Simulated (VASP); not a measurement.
# Te3Se in VASP: notebook

Te3Se is run at these levels: PBE; tasks: single point.

All numbers are computed with VASP 6.6.1; they aren't measurements. Logs are shortened: lines on timing, memory, paths and dates and some standing lists are left out, and cuts for length are marked.

## (1) The cell of the first run

It takes space group Cm (No. 8, monoclinic). The conventional cell has a = 13.614 Å, b = 7.860 Å, c = 4.302 Å, α = 90.00°, β = 90.00°, γ = 90.00°. Te (site symmetry m) has 4 Se at 3.01 to 3.93 Å and 8 Te at 3.11 to 4.04 Å within 4.1 Å. Within 4.1 Å of Te (site symmetry 1) lie 4 Se at 3.08 to 3.93 Å and 8 Te at 3.17 to 4.04 Å. Te (site symmetry m) has 4 Se at 3.08 to 3.93 Å and 8 Te at 3.17 to 4.04 Å within 4.1 Å. Te (site symmetry 1) has 4 Se at 3.08 to 3.93 Å and 8 Te at 3.11 to 4.04 Å within 4.1 Å. Se (site symmetry m) has 12 Te at 3.01 to 3.93 Å within 4.0 Å. Se (site symmetry m) has 12 Te at 3.08 to 3.93 Å within 4.1 Å.

## (2) Single point, PBE

The input, INCAR:

```
SYSTEM = Te3Se
PREC = Accurate ; ENCUT = 520
EDIFF = 1E-6 ; ISMEAR = -1
SIGMA = 0.02 ; LREAL = .False.
LASPH = .True. ; NELM = 80
ALGO = Normal ; ISIF = 2
LWAVE = .False. ; LCHARG = .False.
GGA = PE ; NBANDS = 34
```

The input, KPOINTS:

```
regular mesh
0
Gamma
  5 5 8
  0 0 0
```

The input, POSCAR:

```
Te3Se
1.0
    7.8600859342      0.0000000000      0.0000000000
   -3.9300429671      6.8070340950      0.0000000000
    0.0000000000      0.0000000000      4.3021640000
Te Se
6 2
Direct
    0.1712600050      0.3425200100      0.2732441162
    0.1712600050      0.8287399950      0.2500000000
    0.6574799900      0.8287399950      0.2500000000
    0.8287399950      0.6574799900      0.7500000000
    0.8287399950      0.1712600050      0.7500000000
    0.3425200100      0.1712600050      0.7500000000
    0.3333333333      0.6666666667      0.7500000000
    0.6666666667      0.3333333333      0.2500000000
```

Potentials or basis: VASP PAW PBE potentials, release 64 (Te, Se).

Command:

```console
$ cat potpaw_PBE.64/Te/POTCAR potpaw_PBE.64/Se/POTCAR > POTCAR
$ mpirun -np 1 vasp_std > vasp.out
```

OUTCAR:

```text
SYSTEM = Te3Se
   PREC = Accurate
   ENCUT = 520
   EDIFF = 1E-6
   ISMEAR = -1
   LREAL = .False.
   LASPH = .True.
   NELM = 80
   ISIF = 2
   GGA = PE

 ion  position               nearest neighbor table
   1  0.171  0.343  0.273-   7 3.01   6 3.11   5 3.11   7 3.15   6 3.24   5 3.24
   2  0.171  0.829  0.250-   7 3.08   7 3.08   4 3.17   4 3.17   6 3.17   6 3.17
   3  0.657  0.829  0.250-   7 3.08   7 3.08   4 3.17   4 3.17   5 3.17   5 3.17
   4  0.829  0.657  0.750-   8 3.08   8 3.08   2 3.17   2 3.17   3 3.17   3 3.17
   5  0.829  0.171  0.750-   8 3.08   8 3.08   1 3.11   3 3.17   3 3.17   1 3.24
   6  0.343  0.171  0.750-   8 3.08   8 3.08   1 3.11   2 3.17   2 3.17   1 3.24
   7  0.333  0.667  0.750-   1 3.01   2 3.08   2 3.08   3 3.08   3 3.08   1 3.15
   8  0.667  0.333  0.250-   5 3.08   5 3.08   6 3.08   6 3.08   4 3.08   4 3.08

  LATTYP: Found a hexagonal cell.
 ALAT       =     7.8600859342
 C/A-ratio  =     0.5473431253

  Lattice vectors:

 A1 = (   7.8600859342,   0.0000000000,   0.0000000000)
 A2 = (  -3.9300429671,   6.8070340950,   0.0000000000)
 A3 = (   0.0000000000,   0.0000000000,   4.3021640000)

Analysis of symmetry for initial positions (statically):
=====================================================================
 Subroutine PRICEL returns:
 Original cell was already a primitive cell.

 Routine SETGRP: Setting up the symmetry group for a
 hexagonal supercell.

 Subroutine GETGRP returns: Found  2 space group operations
 (whereof  2 operations were pure point group operations)
 out of a pool of 24 trial point group operations.

The static configuration has the point symmetry C_1h.

Analysis of symmetry for dynamics (positions and initial velocities):
=====================================================================
 Subroutine PRICEL returns:
 Original cell was already a primitive cell.

 Routine SETGRP: Setting up the symmetry group for a
 hexagonal supercell.

 Subroutine GETGRP returns: Found  2 space group operations
 (whereof  2 operations were pure point group operations)
 out of a pool of 24 trial point group operations.

The dynamic configuration has the point symmetry C_1h.

 Subroutine INISYM returns: Found  2 space group operations
 (whereof  2 operations are pure point group operations),
 and found     1 'primitive' translations

----------------------------------------------------------------------------------------

                                     Primitive cell

  volume of cell :     230.1824
[... 101 lines left out ...]
   EDIFF  = 0.1E-05   stopping-criterion for ELM
   LREAL  =      F    real-space projection
   EDIFFG = 0.1E-04   stopping-criterion for IOM
   NSW    =      0    number of steps for IOM
   IBRION =     -1    ionic relax: 0-MD 1-quasi-New 2-CG
   NFREE  =      0    steps in history (QN), initial steepest desc. (CG)
   ISIF   =      2    stress and relaxation
   ISYM   =      2    0-nonsym 1-usesym 2-fastsym
   POTIM  = 0.5000    time-step for ionic-motion
   TEBEG  =    0.0;   TEEND  =   0.0 temperature during run
   PSTRESS=    0.0 pullay stress
   NELECT =      48.0000    total number of electrons
   NUPDOWN=      -1.0000    fix difference up-down
   EMIN   =  10.00;   EMAX   =-10.00  energy-range for DOS
   EFERMI =   0.00;   METHOD = LEGACY
   ISMEAR =    -1;   SIGMA  =   0.02  broadening in eV -4-tet -1-fermi 0-gaus
   EFERMI_NEDOS =   21; number of points for ismear=-14 and -15
   IALGO  =     38    algorithm
   IMIX   =      4    mixing-type and parameters
     AMIX     =   0.40;   BMIX     =  1.00
     AMIX_MAG =   1.60;   BMIX_MAG =  1.00
  volume/ion in A,a.u.               =      28.77       194.17
  Fermi-wavevector in a.u.,A,eV,Ry     =   0.970803  1.834552 12.822930  0.942459
  Thomas-Fermi vector in A             =   2.100968
   LORBIT       =      0    0 simple, 1 ext, 2 COOP (PROOUT), +10 PAW based schemes
   GGA     = PE    functional components
   LHFCALC =     F    Hartree Fock is set to
   AEXX    =    0.0000 exact exchange contribution
   IVDW    =     0    specifies the selected vdW correction
   LEPSILON=     F    determine dielectric tensor
   LRPA    =     F    only Hartree local field effects (RPA)
 non-spin polarized calculation
  energy-cutoff  :      520.00
  volume of cell :      230.18
 maximum number of plane-waves:      6250
   NGX = 29   NGY = 29   NGZ = 15

 number of electron      48.0000000 magnetization

 Free energy of the ion-electron system (eV)
  ---------------------------------------------------
  ext. energy  EPLUGINS =         0.00000000
  ---------------------------------------------------
  free energy    TOTEN  =       -24.23651342 eV

  energy without entropy =      -24.23019463  energy(sigma->0) =      -24.23335403

 E-fermi :   6.5372     XC(G=0):  -9.6820

 val. band max:        6.5317287202   @ k =   0.0000   0.2000   0.3750
 cond. band min:       6.5399044116   @ k =  -0.2000  -0.0000   0.3750
 fundamental gap:      0.0081756914
 Fermi energy:         6.5372378262

 k-point     1 :       0.0000    0.0000    0.0000
  band No.  band energies     occupation
      1      -7.8447      2.00000
      2      -6.8345      2.00000
      3      -5.6019      2.00000
      4      -5.5923      2.00000
      5      -5.1800      2.00000
      6      -4.0613      2.00000
[... 877 lines left out ...]
     33      11.5120      0.00000
     34      11.6278      0.00000

 [... further k-points ...]
[... 5 lines left out ...]
  --------------------------------------------------------------------------------------
  -------------------------------------------------------------------------------------
  Total        0.4514161      0.4344355     -0.9498129      0.0000000     -0.1356077      0.0000000
  in kB        3.1420670      3.0238744     -6.6111417      0.0000000     -0.9438932      0.0000000
  external PRESSURE =      -0.1484001 kB  Pullay stress =       0.0000000 kB

 VOLUME and BASIS-vectors are now :
 -----------------------------------------------------------------------------
  energy-cutoff  :      520.00
  volume of cell :      230.18
      direct lattice vectors                 reciprocal lattice vectors
     7.860085934  0.000000000  0.000000000     0.127225072  0.073453430  0.000000000
    -3.930042967  6.807034095  0.000000000     0.000000000  0.146906859  0.000000000
     0.000000000  0.000000000  4.302164000     0.000000000  0.000000000  0.232441162

 POSITION                                       TOTAL-FORCE (eV/Angst)
 -----------------------------------------------------------------------------------
      0.00000      2.33155      1.17554         0.000000      0.009266     -0.209260
     -1.91087      5.64126      1.07554        -0.005247     -0.003998     -0.059318
      1.91087      5.64126      1.07554         0.005247     -0.003998     -0.059318
      3.93004      4.47549      3.22662        -0.000000     -0.000317      0.102790
      5.84091      1.16577      3.22662        -0.018852     -0.005902      0.103427
      2.01918      1.16577      3.22662         0.018852     -0.005902      0.103427
     -0.00000      4.53802      3.22662         0.000000      0.007035      0.071737
      3.93004      2.26901      1.07554        -0.000000      0.003814     -0.053487
 -----------------------------------------------------------------------------------
    total drift:                               -0.000000      0.000003     -0.000105

  FREE ENERGIE OF THE ION-ELECTRON SYSTEM (eV)
  ---------------------------------------------------
  free  energy   TOTEN  =       -24.2365134215 eV

  energy  without entropy=      -24.2301946318  energy(sigma->0) =      -24.23335403
```

OSZICAR:

```text
N       E                     dE             d eps       ncg     rms          rms(c)
DAV:   1     0.239623997640E+03    0.23962E+03   -0.18141E+04  4284   0.117E+03
DAV:   2    -0.332279504695E+01   -0.24295E+03   -0.23177E+03  5646   0.179E+02
DAV:   3    -0.239687804472E+02   -0.20646E+02   -0.19948E+02  5226   0.553E+01
DAV:   4    -0.244093031020E+02   -0.44052E+00   -0.43781E+00  4602   0.924E+00
DAV:   5    -0.244195988652E+02   -0.10296E-01   -0.10291E-01  5154   0.157E+00    0.178E+01
DAV:   6    -0.242267785815E+02    0.19282E+00   -0.43261E-01  4670   0.348E+00    0.112E+01
DAV:   7    -0.242441839522E+02   -0.17405E-01   -0.18982E-01  4490   0.216E+00    0.312E+00
DAV:   8    -0.242365832722E+02    0.76007E-02   -0.30317E-02  4554   0.101E+00    0.511E-01
DAV:   9    -0.242367219629E+02   -0.13869E-03   -0.10435E-02  4536   0.391E-01    0.404E-01
DAV:  10    -0.242365399670E+02    0.18200E-03   -0.11767E-03  4840   0.172E-01    0.209E-01
DAV:  11    -0.242365246406E+02    0.15326E-04   -0.18756E-04  4546   0.662E-02    0.685E-02
DAV:  12    -0.242365174909E+02    0.71497E-05   -0.20987E-05  4726   0.213E-02    0.268E-02
DAV:  13    -0.242365126896E+02    0.48013E-05   -0.93643E-06  4502   0.140E-02    0.219E-02
DAV:  14    -0.242365134215E+02   -0.73189E-06   -0.18065E-06  2728   0.658E-03
   1 F= -.24236513E+02 E0= -.24233354E+02  d E =-.631879E-02
```

It took 12 min on 1 thread of Intel Xeon 8259CL, shared host; peak memory 0.58 GiB.

Results:

```yaml
Free_energy: -24.2365 eV
Pressure: 0.0 GPa
Largest_force: 0.209 eV/Å
Band_gap_on_the_k_mesh: zero (bands 24 and 25 overlap by 1.07 eV)
```

Forces on the atoms (eV/Å):
```
Te   0.000  0.009 -0.209
Te  -0.005 -0.004 -0.059
Te   0.005 -0.004 -0.059
Te   0.000  0.000  0.103
Te  -0.019 -0.006  0.103
Te   0.019 -0.006  0.103
Se   0.000  0.007  0.072
Se   0.000  0.004 -0.053
```

Levels at points of the mesh, in eV from the Fermi level:
```tsv
k point	band 20	band 21	band 22	band 23	band 24	band 25	band 26	band 27	band 28	band 29
(0.00, 0.00, 0.00)	-1.86	-1.13	-1.05	-0.98	-0.94	-0.52	-0.52	0.94	0.95	1.85
(0.00, 0.00, 0.50)	-1.19	-0.78	-0.75	-0.41	-0.39	-0.32	-0.30	0.66	0.74	1.10
```

Caveat: spin-orbit coupling is left out, which moves the levels of the heavy elements.

## (3) Single point, PBE

This run uses another cell than the first one, of 27.91 Å³/atom.

The input, INCAR:

```
PREC     = Accurate       # precision mode
ENCUT    = 520            # plane-wave cutoff, eV
EDIFF    = 1E-6           # SCF threshold, eV
ISMEAR   = -1             # smearing method
SIGMA    = 0.02           # smearing width, eV
LREAL    = False          # projectors in reciprocal space
LASPH    = True           # aspherical terms in the spheres
NELM     = 80             # most SCF steps
ALGO     = Normal         # electronic algorithm
ISIF     = 2              # what is computed and relaxed
LWAVE    = False          # write WAVECAR
LCHARG   = False          # write CHGCAR
GGA      = PE             # functional
NBANDS   = 34             # bands
```

The input, KPOINTS:

```
regular mesh
0
Gamma
  5 5 8
```

The input, POSCAR:

```
Te3Se
1.0
    7.7806856982      0.0000000000      0.0000000000
   -3.8903428491      6.7382714736      0.0000000000
    0.0000000000      0.0000000000      4.2587048267
Te Se
6 2
Direct
    0.1712600050      0.3425200100      0.2500000000
    0.1712600050      0.8287399950      0.2500000000
    0.6574799900      0.8287399950      0.2500000000
    0.8287399950      0.6574799900      0.7500000000
    0.8287399950      0.1712600050      0.7500000000
    0.3425200100      0.1712600050      0.7500000000
    0.3333333333      0.6666666667      0.7500000000
    0.6666666667      0.3333333333      0.2500000000
```

Potentials or basis: VASP PAW PBE potentials, release 64 (Te, Se).

Command:

```console
$ cat potpaw_PBE.64/Te/POTCAR potpaw_PBE.64/Se/POTCAR > POTCAR
$ mpirun -np 1 vasp_std > vasp.out
```

Run time: 1.9 min. Hardware: 1 thread of AMD EPYC 9R45 (Zen 5), shared host; peak memory 0.38 GiB.

It converged, with:

* Free energy: -24.2142 eV
* Pressure: 1.7 GPa
* Largest force: 0.015 eV/Å
* Band gap on the k mesh: zero (bands 24 and 25 overlap by 1.14 eV)

Forces in eV/Å, atoms in the order of the input:
```
Te   0.000  0.015  0.000
Te   0.013 -0.007  0.000
Te  -0.013 -0.007  0.000
Te   0.000 -0.015  0.000
Te  -0.013  0.007  0.000
Te   0.013  0.007  0.000
Se   0.000  0.000  0.000
Se   0.000  0.000  0.000
```

Levels at points of the mesh, in eV from the Fermi level:
```tsv
k point	band 20	band 21	band 22	band 23	band 24	band 25	band 26	band 27	band 28	band 29
(0.00, 0.00, 0.00)	-1.93	-1.15	-1.07	-1.00	-1.00	-0.58	-0.58	0.97	0.97	1.93
(0.00, 0.00, 0.50)	-1.36	-0.71	-0.71	-0.37	-0.37	-0.37	-0.37	0.68	0.68	1.15
```

Caveat: spin-orbit coupling is left out, which moves the levels of the heavy elements.

## (4) Single point, PBE

The input, INCAR:

```
SYSTEM = Te3Se
PREC = Accurate
ENCUT = 520
EDIFF = 1E-6
ISMEAR = -1
SIGMA = 0.02
LREAL = .FALSE.
LASPH = .TRUE.
NELM = 100
ALGO = Normal
ISIF = 2
LWAVE = .FALSE.
LCHARG = .TRUE.
GGA = PE
LELF = .TRUE.
LVHAR = .TRUE.
NBANDS = 34
```

The input, KPOINTS:

```
regular mesh
0
G
  5 5 8
  0 0 0
```

Changes to POSCAR since step 3:

```diff
@@ -2,5 +2,5 @@
 1.0
-    7.7806856982      0.0000000000      0.0000000000
-   -3.8903428491      6.7382714736      0.0000000000
-    0.0000000000      0.0000000000      4.2587048267
+    7.8600859342      0.0000000000      0.0000000000
+   -3.9300429671      6.8070340950      0.0000000000
+    0.0000000000      0.0000000000      4.3021640000
 Te Se
```

Command:

```console
$ cat potpaw_PBE.64/Te/POTCAR potpaw_PBE.64/Se/POTCAR > POTCAR
$ mpirun -np 1 vasp_std > vasp.out
```

It took 2.1 min on 1 thread of AMD EPYC 9R45 (Zen 5), shared host; peak memory 0.38 GiB.

Results (log left out):

```
Free energy            : -24.2469 eV
Pressure               : -0.1 GPa
Band gap on the k mesh : zero (bands 24 and 25 overlap by 1.09 eV)
```

Stress tensor (GPa, compression positive):
```
 0.25  0.00  0.00
 0.00  0.25  0.00
 0.00  0.00 -0.77
```

Levels at points of the mesh, in eV from the Fermi level:
```tsv
k point	band 21	band 22	band 23	band 24	band 25	band 26	band 27	band 28
(0.00, 0.00, 0.00)	-1.12	-1.01	-0.98	-0.98	-0.53	-0.53	0.94	0.94
(0.00, 0.00, 0.50)	-0.76	-0.76	-0.36	-0.36	-0.36	-0.36	0.70	0.70
```

Caveat: spin-orbit coupling is left out, which moves the levels of the heavy elements.

## (5) Single point, PBE

This run uses another cell than the first one, of 29.64 Å³/atom.

The input, INCAR:

```
SYSTEM = Te3Se
PREC = Accurate ; ENCUT = 520
EDIFF = 1E-7 ; ISMEAR = -1
SIGMA = 0.02 ; LREAL = .False.
LASPH = .True. ; NELM = 80
ALGO = Normal ; ISIF = 2
LWAVE = .False. ; LCHARG = .True.
GGA = PE ; LELF = .True.
LVHAR = .True. ; NBANDS = 34
```

The input, KPOINTS:

```
regular mesh
0
Gamma
  5 5 8
  0 0 0
```

Changes to POSCAR since step 4:

```diff
@@ -2,5 +2,5 @@
 1.0
-    7.8600859342      0.0000000000      0.0000000000
-   -3.9300429671      6.8070340950      0.0000000000
-    0.0000000000      0.0000000000      4.3021640000
+    7.9379136287      0.0000000000      0.0000000000
+   -3.9689568144      6.8744348556      0.0000000000
+    0.0000000000      0.0000000000      4.3447624536
 Te Se
```

Command:

```console
$ cat potpaw_PBE.64/Te/POTCAR potpaw_PBE.64/Se/POTCAR > POTCAR
$ mpirun -np 1 vasp_std > vasp.out
```

Wall time 2.6 min (1 thread of AMD EPYC 9R45 (Zen 5), shared host); peak memory 0.39 GiB.

The run converged. Its results:

* Free energy: -24.2106 eV
* Pressure: -1.6 GPa
* Largest force: 0.010 eV/Å
* Band gap on the k mesh: zero (bands 24 and 25 overlap by 1.04 eV)

Forces in eV/Å, atoms in the order of the input:
```
Te   0.000 -0.010  0.000
Te  -0.009  0.005  0.000
Te   0.009  0.005  0.000
Te   0.000  0.010  0.000
Te   0.009 -0.005  0.000
Te  -0.009 -0.005  0.000
Se   0.000  0.000  0.000
Se   0.000  0.000  0.000
```

Stress tensor (GPa, compression positive):
```
-0.93  0.00  0.00
 0.00 -0.93  0.00
 0.00  0.00 -2.79
```

Levels at points of the mesh, in eV from the Fermi level:
```
           k point  band 22  band 23  band 24  band 25  band 26  band 27
(0.00, 0.00, 0.00)    -0.95    -0.95    -0.95    -0.49    -0.49     0.92
(0.00, 0.00, 0.50)    -0.81    -0.35    -0.35    -0.35    -0.35     0.72
```

Caveat: spin-orbit coupling is left out, which moves the levels of the heavy elements.

## (6) Summary

```tsv
cell	gap on the mesh (eV)	pressure (GPa)	largest force (eV/Å)
a = 7.860, b = 7.860, c = 4.302 Å, angles 90.0, 90.0, 120.0°, 8 atoms, atomic positions A	none	0.0	0.21
a = 7.781, b = 7.781, c = 4.259 Å, angles 90.0, 90.0, 120.0°, 8 atoms, atomic positions B	none	1.7	0.01
a = 7.860, b = 7.860, c = 4.302 Å, angles 90.0, 90.0, 120.0°, 8 atoms, atomic positions B	none	-0.1	-
a = 7.938, b = 7.938, c = 4.345 Å, angles 90.0, 90.0, 120.0°, 8 atoms, atomic positions B	none	-1.6	0.01
```

Alike in all rows: task single point; level PBE; potentials or basis VASP PAW PBE potentials, release 64 (Te, Se); no spin polarisation; k mesh 5 × 5 × 8; cutoff (eV) 520; smearing fermi-dirac 0.02 eV.

Caveats: spin-orbit coupling is left out, which moves the levels of the heavy elements.

Total energies depend on the potentials used, so only differences within one code and one set of settings carry meaning.
